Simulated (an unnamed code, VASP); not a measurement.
# Al3Cu: VASP beside the unnamed code

INCAR

```
SYSTEM = Al3Cu
  ALGO = Fast
  EDIFF = 1E-7
  ENCUT = 520
  GGA = PS
  ISIF = 2
  ISMEAR = 0
  LASPH = .True.
  LCHARG = .False.
  LREAL = .False.
  LWAVE = .False.
  NBANDS = 18
  NELM = 100
  PREC = Accurate
  SIGMA = 0.15
```

File KPOINTS:

```
k-points
0
Gamma
  12 12 12
  0 0 0
```

The input POSCAR:

```
Al3Cu
1.0
    3.8923537780      0.0000000000      0.0000000000
    0.0000000000      3.8923537780      0.0000000000
    0.0000000000      0.0000000000      3.8923537780
Al Cu
3 1
Direct
    0.0000000000      0.5000000000      0.5000000000
    0.5000000000      0.0000000000      0.5000000000
    0.5000000000      0.5000000000      0.0000000000
    0.0000000000      0.0000000000     -0.0085552347
```

Input for the unnamed code:

```yaml
crystal:
  lattice:
    - [3.892353778, 0.0, 0.0]
    - [0.0, 3.892353778, 0.0]
    - [0.0, 0.0, 3.892353778]
  atoms:
    - { symbol: Al, position: [0.0, 0.5, 0.5] }
    - { symbol: Al, position: [0.5, 0.0, 0.5] }
    - { symbol: Al, position: [0.5, 0.5, 0.0] }
    - { symbol: Cu, position: [0.0, 0.0, -0.0085552347] }
basis:
  ecutwfc: 420
kpoints:
  mp_grid: { grid: [12, 12, 12] }
hamiltonian:
  xc: pbesol
scf:
  occupations: { method: gaussian, width: 0.15 }
output:
  forces: true
  stress: true
  eigenvalues: true
```

Alike in both runs: task single point; functional PBEsol; k mesh 12 × 12 × 12; occupations gaussian, width 0.15 eV; no spin polarisation.

|  | VASP | unnamed code |
| --- | --- | --- |
| version | VASP 6.6.1 | unnamed code |
| potentials or method | VASP PAW PBE potentials, release 64 (Al, Cu) | scalar-relativistic, plane waves, PAW |
| plane-wave cutoff (eV) | 520 | 420 |
| valence electrons in the cell | 20 | 28 |

The unnamed code gave:

- gap on the k mesh at the Fermi level (eV): none
- pressure (GPa): 0.0
- rms of the force components (eV/Å): 0.023

Question: Which values does VASP return?

Answer: gap on the k mesh at the Fermi level (eV): none; pressure (GPa): 0.2; rms of the force components (eV/Å): 0.024.

VASP's potentials were made for PBE, not for PBEsol. Atom by atom the forces differ by 0.000 eV/Å (rms over components). A gap of «none» marks a metal or a gap that the smearing closes. With one functional, cell and mesh, what is left measures potentials, basis and numerics. VASP's potentials hold 20 valence electrons a cell and the unnamed code's 28, so a difference there can come from the potentials and not from the codes.

Cost of the runs:

- unnamed code: 6.1 s of wall time on 1 thread of an AMD EPYC 9R45 (Zen 5), started by `dft run input.yaml --threads 1 --pin off --max-ram 2560MiB --backend cpu --events-out ev --progress --plain --runs-dir out`.

Each run was timed once on a host shared with other jobs, which can slow it. A run may also have computed things that aren't shown. The unnamed code was a development build. These times show the scale of the cost.
